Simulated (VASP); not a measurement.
# AlAs in VASP: further runs

The runs below take AlAs through single point, with PBE+D3(BJ).

Everything below comes from runs of VASP 6.6.1. Logs are shortened: lines on timing, memory, paths and dates and some standing lists are left out, and cuts for length are marked.

**1. The cell of the first run**

The cell holds a slab with vacuum, 4 atoms: a = 4.038 Å, b = 4.038 Å, c = 18.417 Å, α = 90.00°, β = 90.00°, γ = 120.00°.

**2. Single point, PBE+D3(BJ) (layers slid over each other)**

Input file INCAR:

```
ALGO = Normal
DIPOL = 0.5 0.5 0.372
EDIFF = 1E-6
ENCUT = 400
GGA = PE
GGA_COMPAT = F
IDIPOL = 3
ISIF = 2
ISMEAR = 0
IVDW = 12
LASPH = T
LCHARG = F
LDIPOL = T
LREAL = F
LWAVE = F
NBANDS = 16
NELM = 120
NELMDL = -8
PREC = Accurate
SIGMA = 0.05
```

Input file KPOINTS:

```
k-points
0
Gamma
  9 9 1
```

Input file POSCAR:

```
AlAs
1.0
    4.0381638309      0.0000000000      0.0000000000
   -2.0190819154      3.4971524622      0.0000000000
    0.0000000000      0.0000000000     18.4172773539
Al As
2 2
Direct
    0.3333333333      0.6666666667      0.2692384212
    0.2222222222      0.7777777778      0.4999260845
    0.6666666667      0.3333333333      0.2443357894
    0.5555555556      0.4444444444      0.4750234526
```

Potentials or basis: VASP PAW PBE potentials, release 64 (Al, As).

Run with:

```sh
cat potpaw_PBE.64/Al/POTCAR potpaw_PBE.64/As/POTCAR > POTCAR
mpirun -np 1 vasp_std > vasp.out
```

OUTCAR:

```text
EDIFF = 1E-6
   ENCUT = 400
   GGA = PE
   ISIF = 2
   ISMEAR = 0
   IVDW = 12
   LASPH = T
   LREAL = F
   NELM = 120
   NELMDL = -8
   PREC = Accurate
 IVDW          = 12

 ion  position               nearest neighbor table
   1  0.333  0.667  0.269-   3 2.38   3 2.38   3 2.38
   2  0.222  0.778  0.500-   4 2.38   4 2.38   4 2.38
   3  0.667  0.333  0.244-   1 2.38   1 2.38   1 2.38
   4  0.556  0.444  0.475-   2 2.38   2 2.38   2 2.38

  LATTYP: Found a hexagonal cell.
 ALAT       =     4.0381638309
 C/A-ratio  =     4.5608048918

  Lattice vectors:

 A1 = (   4.0381638309,   0.0000000000,   0.0000000000)
 A2 = (  -2.0190819154,   3.4971524622,   0.0000000000)
 A3 = (   0.0000000000,   0.0000000000,  18.4172773539)

Analysis of symmetry for initial positions (statically):
=====================================================================
 Subroutine PRICEL returns:
 Original cell was already a primitive cell.

 Routine SETGRP: Setting up the symmetry group for a
 hexagonal supercell.

 Subroutine GETGRP returns: Found  2 space group operations
 (whereof  2 operations were pure point group operations)
 out of a pool of 24 trial point group operations.

The static configuration has the point symmetry C_1h.

Analysis of symmetry for dynamics (positions and initial velocities):
=====================================================================
 Subroutine PRICEL returns:
 Original cell was already a primitive cell.

 Routine SETGRP: Setting up the symmetry group for a
 hexagonal supercell.

 Subroutine GETGRP returns: Found  2 space group operations
 (whereof  2 operations were pure point group operations)
 out of a pool of 24 trial point group operations.

The dynamic configuration has the point symmetry C_1h.

 Subroutine INISYM returns: Found  2 space group operations
 (whereof  2 operations are pure point group operations),
 and found     1 'primitive' translations

----------------------------------------------------------------------------------------

                                     Primitive cell

  volume of cell :     260.0902

  direct lattice vectors                    reciprocal lattice vectors
     4.038163831  0.000000000  0.000000000     0.247637303  0.142973464  0.000000000
    -2.019081915  3.497152462  0.000000000     0.000000000  0.285946927  0.000000000
     0.000000000  0.000000000 18.417277354     0.000000000  0.000000000  0.054296842

  length of vectors
     4.038163831  4.038163831 18.417277354     0.285946927  0.285946927  0.054296842

  position of ions in fractional coordinates (direct lattice)
     0.333333333  0.666666667  0.269238421
     0.222222222  0.777777778  0.499926084
     0.666666667  0.333333333  0.244335789
     0.555555556  0.444444444  0.475023453

  ion indices of the primitive-cell ions
   primitive index   ion index
                 1           1
                 2           2
                 3           3
                 4           4

----------------------------------------------------------------------------------------

 KPOINTS: k-points

Automatic generation of k-mesh.
 Grid dimensions read from file:
 generate k-points for:    9    9    1

 Generating k-lattice:

  Cartesian coordinates                     Fractional coordinates (reciprocal lattice)
     0.027515256  0.015885940  0.000000000     0.111111111  0.000000000  0.000000000
     0.000000000  0.031771881  0.000000000     0.000000000  0.111111111  0.000000000
     0.000000000  0.000000000  0.054296842     0.000000000  0.000000000  1.000000000

  Length of vectors
     0.031771881  0.031771881  0.054296842

  Shift w.r.t. Gamma in fractional coordinates (k-lattice)
     0.000000000  0.000000000  0.000000000

 Subroutine IBZKPT returns following result:
 ===========================================

 Found     25 irreducible k-points:

 Following reciprocal coordinates:
            Coordinates               Weight
  0.000000  0.000000  0.000000      1.000000
  0.111111 -0.000000  0.000000      4.000000
 -0.111111  0.111111  0.000000      2.000000
  0.222222 -0.000000  0.000000      4.000000
 -0.222222  0.222222  0.000000      2.000000
  0.333333  0.000000  0.000000      4.000000
[... 16 lines left out ...]
 -0.222222 -0.444444  0.000000      4.000000
  0.444444  0.333333  0.000000      4.000000
   k-points           NKPTS =     25   k-points in BZ     NKDIM =     25   number of bands    NBANDS=     16
   number of dos      NEDOS =    301   number of ions     NIONS =      4
   total plane-waves  NPLWV =  94080
   dimension x,y,z NGX =    28 NGY =   28 NGZ =  120
   dimension x,y,z NGXF=    56 NGYF=   56 NGZF=  240
   ions per type =               2   2
   NGX,Y,Z   is equivalent  to a cutoff of  11.53, 11.53, 10.83 a.u.
   NGXF,Y,Z  is equivalent  to a cutoff of  23.05, 23.05, 21.66 a.u.
 SYSTEM =  unknown system
   PREC   = accura    normal or accurate (medium, high low for compatibility)
   ISTART =      0    job   : 0-new  1-cont  2-samecut
   ICHARG =      2    charge: 1-file 2-atom 10-const
   ISPIN  =      1    spin polarized calculation?
   LNONCOLLINEAR =      F non collinear calculations
   LSORBIT =      F    spin-orbit coupling
   LASPH  =      T    aspherical Exc in radial PAW
   ENCUT  =  400.0 eV  29.40 Ry    5.42 a.u.   6.59  6.59 30.03*2*pi/ulx,y,z
   NELM   =    120;   NELMIN=  2; NELMDL= -8     # of ELM steps
   EDIFF  = 0.1E-05   stopping-criterion for ELM
   LREAL  =      F    real-space projection
   EDIFFG = 0.1E-04   stopping-criterion for IOM
   NSW    =      0    number of steps for IOM
   IBRION =     -1    ionic relax: 0-MD 1-quasi-New 2-CG
   NFREE  =      0    steps in history (QN), initial steepest desc. (CG)
   ISIF   =      2    stress and relaxation
   ISYM   =      2    0-nonsym 1-usesym 2-fastsym
   POTIM  = 0.5000    time-step for ionic-motion
   TEBEG  =    0.0;   TEEND  =   0.0 temperature during run
   PSTRESS=    0.0 pullay stress
   NELECT =      16.0000    total number of electrons
   NUPDOWN=      -1.0000    fix difference up-down
   EMIN   =  10.00;   EMAX   =-10.00  energy-range for DOS
   EFERMI =   0.00;   METHOD = LEGACY
   ISMEAR =     0;   SIGMA  =   0.05  broadening in eV -4-tet -1-fermi 0-gaus
   EFERMI_NEDOS =   21; number of points for ismear=-14 and -15
   IALGO  =     38    algorithm
   IMIX   =      4    mixing-type and parameters
     AMIX     =   0.40;   BMIX     =  1.00
     AMIX_MAG =   1.60;   BMIX_MAG =  1.00
  volume/ion in A,a.u.               =      65.02       438.79
  Fermi-wavevector in a.u.,A,eV,Ry     =   0.646259  1.221253  5.682489  0.417651
  Thomas-Fermi vector in A             =   1.714184
   LORBIT       =      0    0 simple, 1 ext, 2 COOP (PROOUT), +10 PAW based schemes
   GGA     = PE    functional components
   LHFCALC =     F    Hartree Fock is set to
   AEXX    =    0.0000 exact exchange contribution
   IVDW    =    12    specifies the selected vdW correction
   LEPSILON=     F    determine dielectric tensor
   LRPA    =     F    only Hartree local field effects (RPA)
 non-spin polarized calculation
 Gauss-broadening in eV      SIGMA  =   0.05
  energy-cutoff  :      400.00
  volume of cell :      260.09
 maximum number of plane-waves:      4789
   NGX = 13   NGY = 13   NGZ = 61

 number of electron      16.0000000 magnetization

 dipolmoment           0.000000      0.000000     -0.125613 electrons x Angstroem

 Free energy of the ion-electron system (eV)
  ---------------------------------------------------
  ext. energy  EPLUGINS =         0.00000000
  ---------------------------------------------------
  free energy    TOTEN  =       -16.74065754 eV

  energy without entropy =      -16.74065754  energy(sigma->0) =      -16.74065754

 E-fermi :  -1.3524     XC(G=0):  -4.0904

 val. band max:       -1.5737378371   @ k =   0.3333   0.3333   0.0000
 cond. band min:      -0.7284699124   @ k =   0.0000   0.0000   0.0000
 fundamental gap:      0.8452679247
 Fermi energy:        -1.3523714369

 k-point     1 :       0.0000    0.0000    0.0000
  band No.  band energies     occupation
      1     -13.3989      2.00000
      2     -12.5495      2.00000
      3      -4.8328      2.00000
      4      -3.5160      2.00000
      5      -3.0465      2.00000
      6      -3.0463      2.00000
[... 8 lines left out ...]
     15       3.0553      0.00000
     16       3.0975      0.00000

 k-point     2 :       0.1111   -0.0000    0.0000
  band No.  band energies     occupation
      1     -13.2996      2.00000
      2     -12.4503      2.00000
      3      -4.7604      2.00000
      4      -4.0352      2.00000
      5      -3.3999      2.00000
      6      -3.2184      2.00000
[... 8 lines left out ...]
     15       3.0095      0.00000
     16       3.2337      0.00000

 k-point     3 :      -0.1111    0.1111    0.0000
  band No.  band energies     occupation
      1     -13.2995      2.00000
      2     -12.4503      2.00000
      3      -4.7578      2.00000
      4      -4.0413      2.00000
      5      -3.3987      2.00000
      6      -3.2190      2.00000
[... 8 lines left out ...]
     15       3.1013      0.00000
     16       3.1542      0.00000

 k-point     4 :       0.2222   -0.0000    0.0000
  band No.  band energies     occupation
      1     -13.0212      2.00000
      2     -12.1721      2.00000
      3      -5.5461      2.00000
      4      -4.7810      2.00000
      5      -4.1365      2.00000
      6      -3.5854      2.00000
[... 8 lines left out ...]
     15       3.7489      0.00000
     16       3.8066      0.00000

 k-point     5 :      -0.2222    0.2222    0.0000
  band No.  band energies     occupation
      1     -13.0208      2.00000
      2     -12.1722      2.00000
      3      -5.5505      2.00000
      4      -4.7709      2.00000
      5      -4.1432      2.00000
      6      -3.5871      2.00000
[... 8 lines left out ...]
     15       3.7898      0.00000
     16       3.7972      0.00000

 k-point     6 :       0.3333    0.0000    0.0000
  band No.  band energies     occupation
      1     -12.6375      2.00000
      2     -11.7888      2.00000
      3      -6.7733      2.00000
      4      -5.9357      2.00000
      5      -3.9278      2.00000
      6      -3.7013      2.00000
[... 8 lines left out ...]
     15       4.5869      0.00000
     16       4.9980      0.00000
[... 267 lines left out ...]
 k-point    21 :      -0.2222    0.4444    0.0000
  band No.  band energies     occupation
      1     -12.4450      2.00000
      2     -11.5974      2.00000
      3      -6.9716      2.00000
      4      -6.1270      2.00000
      5      -4.9013      2.00000
      6      -4.0612      2.00000
[... 8 lines left out ...]
     15       3.5976      0.00000
     16       3.9424      0.00000

 k-point    22 :       0.3333    0.2222    0.0000
  band No.  band energies     occupation
      1     -12.1888      2.00000
      2     -11.3408      2.00000
      3      -7.4213      2.00000
      4      -6.5781      2.00000
      5      -5.3513      2.00000
      6      -4.5100      2.00000
[... 8 lines left out ...]
     15       4.3386      0.00000
     16       4.7847      0.00000

 k-point    23 :      -0.2222   -0.4444    0.0000
  band No.  band energies     occupation
      1     -12.1885      2.00000
      2     -11.3410      2.00000
      3      -7.4231      2.00000
      4      -6.5767      2.00000
      5      -5.3512      2.00000
      6      -4.5098      2.00000
[... 8 lines left out ...]
     15       4.4180      0.00000
     16       4.9147      0.00000

 k-point    24 :       0.4444    0.3333    0.0000
  band No.  band energies     occupation
      1     -12.1879      2.00000
      2     -11.3412      2.00000
      3      -7.4252      2.00000
      4      -6.5761      2.00000
      5      -5.3502      2.00000
      6      -4.5099      2.00000
[... 8 lines left out ...]
     15       4.1876      0.00000
     16       4.9395      0.00000

 [... further k-points ...]

------------------------ aborting loop because EDIFF is reached ----------------------------------------

 vacuum level on the upper side and lower side of the slab       (xc-potential included)        -0.795         0.760

 Edisp (eV)   -0.70847

 E8    (eV) :    -0.3179

  FORCE on cell =-STRESS in cart. coord.  units (eV):
  Direction    XX          YY          ZZ          XY          YZ          ZX
  --------------------------------------------------------------------------------------
  -------------------------------------------------------------------------------------
  Total      -0.02429    -0.02040    -0.15268     0.00336     0.19081    -0.33049
  in kB      -0.14961    -0.12568    -0.94055     0.02073     1.17540    -2.03585
  external pressure =       -0.41 kB  Pullay stress =        0.00 kB

 VOLUME and BASIS-vectors are now :
 -----------------------------------------------------------------------------
  energy-cutoff  :      400.00
  volume of cell :      260.09
      direct lattice vectors                 reciprocal lattice vectors
     4.038163831  0.000000000  0.000000000     0.247637303  0.142973464  0.000000000
    -2.019081915  3.497152462  0.000000000     0.000000000  0.285946927  0.000000000
     0.000000000  0.000000000 18.417277354     0.000000000  0.000000000  0.054296842

 POSITION                                       TOTAL-FORCE (eV/Angst)
 -----------------------------------------------------------------------------------
     -0.00000      2.33143      4.95864         0.002700     -0.001559      0.077553
     -0.67303      2.72001      9.20728         0.030771     -0.017765      0.029483
      2.01908      1.16572      4.50000         0.078807     -0.045499     -0.034163
      1.34605      1.55429      8.74864        -0.112277      0.064823     -0.072874
 -----------------------------------------------------------------------------------
    total drift:                               -0.000032      0.000019     -0.000026

  FREE ENERGIE OF THE ION-ELECTRON SYSTEM (eV)
  ---------------------------------------------------
  free  energy   TOTEN  =       -17.4491228742 eV

  energy  without entropy=      -17.4491228742  energy(sigma->0) =      -17.44912287

 vacuum level on the upper side and lower side of the slab         2.304         3.931
```

Wall time 2.8 min (1 thread of Intel Xeon (Emerald Rapids), shared host); peak memory 0.32 GiB.

What came out:

```yaml
Free_energy: -17.4491 eV
Largest_force: 0.149 eV/Å
Band_gap_on_the_k_mesh: 0.85 eV (least direct gap 1.00 eV)
Dispersion_energy_per_atom: -0.177 eV
```

Forces in eV/Å, atoms in the order of the input:
```
Al   0.003 -0.002  0.078
Al   0.031 -0.018  0.029
As   0.079 -0.045 -0.034
As  -0.112  0.065 -0.073
```

Levels at points of the mesh, in eV from the valence-band top:
```
           k point  band 6  band 7  band 8  band 9  band 10  band 11
(0.00, 0.00, 0.00)   -1.47   -0.63   -0.63    0.85     1.83     2.85
```

Caveat: the cell differs from its parent crystal (layers slid over each other).

[end of part 1 of 2]
